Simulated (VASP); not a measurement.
# N (Fm-3m) in VASP: a series of runs

Runs on N. Level: PBE. Tasks: electric field gradients, density of states.

All numbers are computed with VASP 6.6.1; they aren't measurements. Logs are shortened: lines on timing, memory, paths and dates and some standing lists are left out, and cuts for length are marked.

**1. The cell of the first run**

Symmetry: Fm-3m, No. 225, cubic system. The conventional cell has a = 3.172 Å, b = 3.172 Å, c = 3.172 Å, α = 90.00°, β = 90.00°, γ = 90.00°. Within 3.0 Å of N (site symmetry m-3m) lie 12 N at 2.24 Å.

**2. Electric field gradients, PBE (volume scaled by 1.05)**

The input, INCAR:

```
PREC = Accurate
ENCUT = 520
EDIFF = 1E-8
ISMEAR = -1
SIGMA = 0.05
LREAL = F
LASPH = T
NELM = 100
ALGO = Normal
ISIF = 2
LWAVE = F
LCHARG = F
GGA = PE
LEFG = T
NBANDS = 8
```

The input, KPOINTS:

```
regular mesh
0
Gamma
  20 20 20
```

The input, POSCAR:

```
N
1.0
    0.0000000000      1.5860632642      1.5860632642
    1.5860632642      0.0000000000      1.5860632642
    1.5860632642      1.5860632642      0.0000000000
N
1
Direct
    0.0000000000      0.0000000000      0.0000000000
```

Potentials or basis: VASP PAW PBE potentials, release 64 (N).

The run is started by

```sh
> cat potpaw_PBE.64/N/POTCAR > POTCAR
> mpirun -np 1 vasp_std > vasp.out
```

OUTCAR:

```text
PREC = Accurate
   ENCUT = 520
   EDIFF = 1E-8
   ISMEAR = -1
   LREAL = F
   LASPH = T
   NELM = 100
   ISIF = 2
   GGA = PE

 ion  position               nearest neighbor table
   1  0.000  0.000  0.000-

  LATTYP: Found a face centered cubic cell.
 ALAT       =     3.1721265284

  Lattice vectors:

 A1 = (   0.0000000000,   1.5860632642,   1.5860632642)
 A2 = (   1.5860632642,   0.0000000000,   1.5860632642)
 A3 = (   1.5860632642,   1.5860632642,   0.0000000000)

Analysis of symmetry for initial positions (statically):
=====================================================================
 Subroutine PRICEL returns:
 Original cell was already a primitive cell.

 Routine SETGRP: Setting up the symmetry group for a
 face centered cubic supercell.

 Subroutine GETGRP returns: Found 48 space group operations
 (whereof 48 operations were pure point group operations)
 out of a pool of 48 trial point group operations.

The static configuration has the point symmetry O_h .

Analysis of symmetry for dynamics (positions and initial velocities):
=====================================================================
 Subroutine PRICEL returns:
 Original cell was already a primitive cell.

 Routine SETGRP: Setting up the symmetry group for a
 face centered cubic supercell.

 Subroutine GETGRP returns: Found 48 space group operations
 (whereof 48 operations were pure point group operations)
 out of a pool of 48 trial point group operations.

The dynamic configuration has the point symmetry O_h .

 Subroutine INISYM returns: Found 48 space group operations
 (whereof 48 operations are pure point group operations),
 and found     1 'primitive' translations

----------------------------------------------------------------------------------------

                                     Primitive cell

  volume of cell :       7.9798

  direct lattice vectors                    reciprocal lattice vectors
     0.000000000  1.586063264  1.586063264    -0.315245937  0.315245937  0.315245937
     1.586063264  0.000000000  1.586063264     0.315245937 -0.315245937  0.315245937
     1.586063264  1.586063264  0.000000000     0.315245937  0.315245937 -0.315245937

  length of vectors
     2.243032179  2.243032179  2.243032179     0.546021980  0.546021980  0.546021980

  position of ions in fractional coordinates (direct lattice)
     0.000000000  0.000000000  0.000000000

  ion indices of the primitive-cell ions
   primitive index   ion index
                 1           1

----------------------------------------------------------------------------------------

 KPOINTS: regular mesh

Automatic generation of k-mesh.
 Grid dimensions read from file:
 generate k-points for:   20   20   20

 Generating k-lattice:

  Cartesian coordinates                     Fractional coordinates (reciprocal lattice)
    -0.015762297  0.015762297  0.015762297     0.050000000  0.000000000  0.000000000
     0.015762297 -0.015762297  0.015762297     0.000000000  0.050000000  0.000000000
     0.015762297  0.015762297 -0.015762297     0.000000000  0.000000000  0.050000000

  Length of vectors
     0.027301099  0.027301099  0.027301099

  Shift w.r.t. Gamma in fractional coordinates (k-lattice)
     0.000000000  0.000000000  0.000000000

 Subroutine IBZKPT returns following result:
 ===========================================

 Found    256 irreducible k-points:

 Following reciprocal coordinates:
            Coordinates               Weight
  0.000000  0.000000  0.000000      1.000000
  0.050000  0.000000  0.000000      8.000000
  0.100000  0.000000  0.000000      8.000000
  0.150000  0.000000  0.000000      8.000000
  0.200000  0.000000  0.000000      8.000000
  0.250000  0.000000  0.000000      8.000000
[... 16 lines left out ...]
 -0.400000  0.050000  0.000000     24.000000
 -0.350000  0.050000  0.000000     24.000000
 [... further k-points ...]
   k-points           NKPTS =    256   k-points in BZ     NKDIM =    256   number of bands    NBANDS=      8
   number of dos      NEDOS =    301   number of ions     NIONS =      1
   total plane-waves  NPLWV =   5832
   dimension x,y,z NGX =    18 NGY =   18 NGZ =   18
   dimension x,y,z NGXF=    36 NGYF=   36 NGZF=   36
   ions per type =               1
   NGX,Y,Z   is equivalent  to a cutoff of  13.34, 13.34, 13.34 a.u.
   NGXF,Y,Z  is equivalent  to a cutoff of  26.68, 26.68, 26.68 a.u.
 SYSTEM =  unknown system
   PREC   = accura    normal or accurate (medium, high low for compatibility)
   ISTART =      0    job   : 0-new  1-cont  2-samecut
   ICHARG =      2    charge: 1-file 2-atom 10-const
   ISPIN  =      1    spin polarized calculation?
   LNONCOLLINEAR =      F non collinear calculations
   LSORBIT =      F    spin-orbit coupling
   LASPH  =      T    aspherical Exc in radial PAW
   ENCUT  =  520.0 eV  38.22 Ry    6.18 a.u.   4.17  4.17  4.17*2*pi/ulx,y,z
   NELM   =    100;   NELMIN=  2; NELMDL= -5     # of ELM steps
   EDIFF  = 0.1E-07   stopping-criterion for ELM
   LREAL  =      F    real-space projection
   EDIFFG = 0.1E-06   stopping-criterion for IOM
   NSW    =      0    number of steps for IOM
   IBRION =     -1    ionic relax: 0-MD 1-quasi-New 2-CG
   NFREE  =      0    steps in history (QN), initial steepest desc. (CG)
   ISIF   =      2    stress and relaxation
   ISYM   =      2    0-nonsym 1-usesym 2-fastsym
   POTIM  = 0.5000    time-step for ionic-motion
   TEBEG  =    0.0;   TEEND  =   0.0 temperature during run
   PSTRESS=    0.0 pullay stress
   NELECT =       5.0000    total number of electrons
   NUPDOWN=      -1.0000    fix difference up-down
   EMIN   =  10.00;   EMAX   =-10.00  energy-range for DOS
   EFERMI =   0.00;   METHOD = LEGACY
   ISMEAR =    -1;   SIGMA  =   0.05  broadening in eV -4-tet -1-fermi 0-gaus
   EFERMI_NEDOS =   21; number of points for ismear=-14 and -15
   IALGO  =     38    algorithm
   IMIX   =      4    mixing-type and parameters
     AMIX     =   0.40;   BMIX     =  1.00
     AMIX_MAG =   1.60;   BMIX_MAG =  1.00
  volume/ion in A,a.u.               =       7.98        53.85
  Fermi-wavevector in a.u.,A,eV,Ry     =   1.400880  2.647280 26.700962  1.962465
  Thomas-Fermi vector in A             =   2.523797
   LORBIT       =      0    0 simple, 1 ext, 2 COOP (PROOUT), +10 PAW based schemes
   GGA     = PE    functional components
[... 5 lines left out ...]
 non-spin polarized calculation
  energy-cutoff  :      520.00
  volume of cell :        7.98
 maximum number of plane-waves:       228
 NGX is ok and might be reduce to    18
   NGX =  9   NGY =  9   NGZ =  9

 number of electron       5.0000000 magnetization

 Free energy of the ion-electron system (eV)
  ---------------------------------------------------
  ext. energy  EPLUGINS =         0.00000000
  ---------------------------------------------------
  free energy    TOTEN  =        -3.83245684 eV

  energy without entropy =       -3.82627913  energy(sigma->0) =       -3.82936798

 E-fermi :   4.6833     XC(G=0): -12.3157

 val. band max:        4.6567409244   @ k =   0.5000   0.4500   0.0500
 cond. band min:       4.6843850198   @ k =  -0.4500   0.4000   0.1000
 fundamental gap:      0.0276440954
 Fermi energy:         4.6832775473

 k-point     1 :       0.0000    0.0000    0.0000
  band No.  band energies     occupation
      1     -14.7289      2.00000
      2       8.4340      0.00000
      3       8.4340      0.00000
      4       8.4340      0.00000
      5      26.8106      0.00000
      6      35.9028      0.00000
      7      35.9028      0.00000
      8      35.9028      0.00000

 k-point     2 :       0.0500    0.0000    0.0000
  band No.  band energies     occupation
      1     -14.6430      2.00000
      2       8.2008      0.00000
      3       8.4031      0.00000
      4       8.4031      0.00000
      5      26.9002      0.00000
      6      34.8902      0.00000
      7      36.0122      0.00000
      8      36.0122      0.00000

 k-point     3 :       0.1000    0.0000    0.0000
  band No.  band energies     occupation
      1     -14.3848      2.00000
      2       7.5265      0.00000
      3       8.3163      0.00000
      4       8.3163      0.00000
      5      27.1423      0.00000
      6      33.1849      0.00000
      7      36.2863      0.00000
      8      36.2863      0.00000

 k-point     4 :       0.1500    0.0000    0.0000
  band No.  band energies     occupation
      1     -13.9579      2.00000
      2       6.4722      0.00000
      3       8.1842      0.00000
      4       8.1842      0.00000
      5      27.4533      0.00000
      6      31.6635      0.00000
      7      36.5353      0.00000
      8      36.5353      0.00000

 k-point     5 :       0.2000    0.0000    0.0000
  band No.  band energies     occupation
      1     -13.3676      2.00000
      2       5.1243      0.00030
      3       8.0239      0.00000
      4       8.0239      0.00000
      5      27.6688      0.00000
      6      30.5807      0.00000
      7      36.4565      0.00000
      8      36.4565      0.00000

 k-point     6 :       0.2500    0.0000    0.0000
  band No.  band energies     occupation
      1     -12.6242      2.00000
      2       3.5792      2.00000
      3       7.8531      0.00000
      4       7.8531      0.00000
      5      27.5617      0.00000
      6      30.1061      0.00000
      7      35.9445      0.00000
      8      35.9445      0.00000

 k-point     7 :       0.3000    0.0000    0.0000
  band No.  band energies     occupation
      1     -11.7454      2.00000
      2       1.9349      2.00000
      3       7.6889      0.00000
      4       7.6889      0.00000
      5      27.1633      0.00000
      6      30.1197      0.00000
      7      35.2285      0.00000
      8      35.2285      0.00000
[... 133 lines left out ...]
 k-point    20 :       0.4500    0.0500    0.0000
  band No.  band energies     occupation
      1      -9.0725      2.00000
      2      -2.0145      2.00000
      3       7.2462      0.00000
      4       7.2525      0.00000
      5      26.4058      0.00000
      6      29.8755      0.00000
      7      33.6006      0.00000
      8      34.0120      0.00000

 k-point    21 :       0.5000    0.0500    0.0000
  band No.  band energies     occupation
      1      -8.4797      2.00000
      2      -2.7848      2.00000
      3       7.1464      0.00000
      4       7.2694      0.00000
      5      26.3126      0.00000
      6      29.8470      0.00000
      7      33.5571      0.00000
      8      33.7675      0.00000

 k-point    22 :      -0.4500    0.0500    0.0000
  band No.  band energies     occupation
      1      -8.6117      2.00000
      2      -2.6168      2.00000
      3       7.0952      0.00000
      4       7.3357      0.00000
      5      26.3403      0.00000
      6      29.8749      0.00000
      7      33.5946      0.00000
      8      33.7478      0.00000

 k-point    23 :      -0.4000    0.0500    0.0000
  band No.  band energies     occupation
      1      -9.3679      2.00000
      2      -1.6133      2.00000
      3       7.0969      0.00000
      4       7.4460      0.00000
      5      26.4887      0.00000
      6      29.9429      0.00000
      7      33.7180      0.00000
      8      33.9614      0.00000

 k-point    24 :      -0.3500    0.0500    0.0000
  band No.  band energies     occupation
      1     -10.3573      2.00000
      2      -0.1813      2.00000
      3       7.1525      0.00000
      4       7.5921      0.00000
      5      26.7591      0.00000
      6      29.9882      0.00000
      7      33.9701      0.00000
      8      34.4044      0.00000

 [... further k-points ...]

------------------------ aborting loop because EDIFF is reached ----------------------------------------

  FORCE on cell =-STRESS in cart. coord.  units (eV):
  Direction    XX          YY          ZZ          XY          YZ          ZX
  --------------------------------------------------------------------------------------
  -------------------------------------------------------------------------------------
  Total       -0.3974882     -0.3974882     -0.3974882     -0.0000000      0.0000000      0.0000000
  in kB      -79.8074275    -79.8074275    -79.8074275     -0.0000000      0.0000000      0.0000000
  external PRESSURE =     -79.8074275 kB  Pullay stress =       0.0000000 kB

 VOLUME and BASIS-vectors are now :
 -----------------------------------------------------------------------------
  energy-cutoff  :      520.00
  volume of cell :        7.98
      direct lattice vectors                 reciprocal lattice vectors
     0.000000000  1.586063264  1.586063264    -0.315245937  0.315245937  0.315245937
     1.586063264  0.000000000  1.586063264     0.315245937 -0.315245937  0.315245937
     1.586063264  1.586063264  0.000000000     0.315245937  0.315245937 -0.315245937

 POSITION                                       TOTAL-FORCE (eV/Angst)
 -----------------------------------------------------------------------------------
      0.00000      0.00000      0.00000        -0.000000      0.000000     -0.000000
 -----------------------------------------------------------------------------------
    total drift:                               -0.000000      0.000000      0.000000

  FREE ENERGIE OF THE ION-ELECTRON SYSTEM (eV)
  ---------------------------------------------------
  free  energy   TOTEN  =        -3.8324568379 eV

  energy  without entropy=       -3.8262791263  energy(sigma->0) =       -3.82936798

 Electric field gradients (V/A^2)
---------------------------------------------------------------------
 ion       V_xx      V_yy      V_zz      V_xy      V_xz      V_yz
---------------------------------------------------------------------
   1      -0.000     0.000    -0.000    -0.000    -0.000    -0.000
---------------------------------------------------------------------

 Electric field gradients after diagonalization (V/A^2)
 (convention: |V_zz| > |V_xx| > |V_yy|)
----------------------------------------------------------------------
 ion       V_xx      V_yy      V_zz     asymmetry (V_yy - V_xx)/ V_zz
----------------------------------------------------------------------
   1       0.000     0.000    -0.000       0.000
----------------------------------------------------------------------

           NMR quadrupolar parameters

 Cq : quadrupolar parameter    Cq=e*Q*V_zz/h
 eta: asymmetry parameters     (V_yy - V_xx)/ V_zz
 Q  : nuclear electric quadrupole moment in mb (millibarn)
----------------------------------------------------------------------
 ion       Cq(MHz)       eta       Q (mb)
----------------------------------------------------------------------
   1      -0.000       0.000       1.000
----------------------------------------------------------------------
```

Wall time 12 s (1 thread of Intel Xeon Platinum 8488C (Sapphire Rapids), shared host); peak memory 0.12 GiB.

What came out:

```yaml
Free_energy: -3.8325 eV
Pressure: -8.0 GPa
```

Caveat: the cell differs from its parent crystal (volume scaled by 1.05); without QUAD_EFG the Cq values of the log hold for a quadrupole moment of 1 mb, not for the nuclei.

**3. Density of states, PBE**

This run uses another cell than the first one, of 7.60 Å³/atom, 0.952 times its volume.

The input, POSCAR:

```
N
1.0
    0.0000000000      1.5604771244      1.5604771244
    1.5604771244      0.0000000000      1.5604771244
    1.5604771244      1.5604771244      0.0000000000
N
1
Direct
    0.0000000000      0.0000000000      0.0000000000
```

The input, INCAR.step1:

```
SYSTEM = N
ALGO = Normal
EDIFF = 1E-7
ENCUT = 520
GGA = PE
ISIF = 2
ISMEAR = -1
LASPH = .True.
LCHARG = .True.
LREAL = .False.
LWAVE = .False.
NBANDS = 8
NELM = 60
PREC = Accurate
SIGMA = 0.05
```

The input, KPOINTS.step1:

```
k-points
0
Gamma
  20 20 20
  0 0 0
```

The input, INCAR.step2:

```
SYSTEM = N
ALGO = Normal
EDIFF = 1E-7
ENCUT = 520
GGA = PE
ICHARG = 11
ISIF = 2
ISMEAR = -5
LASPH = .True.
LCHARG = .False.
LORBIT = 11
LREAL = .False.
LWAVE = .False.
NBANDS = 8
NEDOS = 2001
NELM = 60
PREC = Accurate
SIGMA = 0.05
```

The input, KPOINTS.step2:

```
k-points
0
Gamma
  30 30 30
  0 0 0
```

Potentials or basis: VASP PAW PBE potentials, release 64 (N).

The run is started by

```sh
> cat potpaw_PBE.64/N/POTCAR > POTCAR
> cp INCAR.step1 INCAR
> cp KPOINTS.step1 KPOINTS
> mpirun -np 1 vasp_std > vasp.out
> cp INCAR.step2 INCAR
> cp KPOINTS.step2 KPOINTS
> mpirun -np 1 vasp_std > vasp.out
```

Wall time 14 s (1 thread of Intel Xeon Platinum 8488C (Sapphire Rapids), shared host); peak memory 0.14 GiB.

The run converged. Its results:

| Quantity | Value |
| --- | --- |
| Valence electrons inside the program's atomic spheres | N 3.28 |

Levels at points of the mesh, in eV from the Fermi level:
```csv
k point,band 1,band 2,band 3,band 4,band 5,band 6,band 7
"(0.00, 0.00, 0.00)",-20.02,3.98,3.98,3.98,23.26,31.81,31.81
"(0.50, 0.00, 0.00)",-13.34,-8.07,2.82,2.82,22.10,26.63,29.36
"(0.50, 0.50, 0.00)",-10.85,-6.64,0.13,0.13,15.07,18.66,32.24
```

Caveat: tetrahedron occupations give inexact forces and stress in metals.
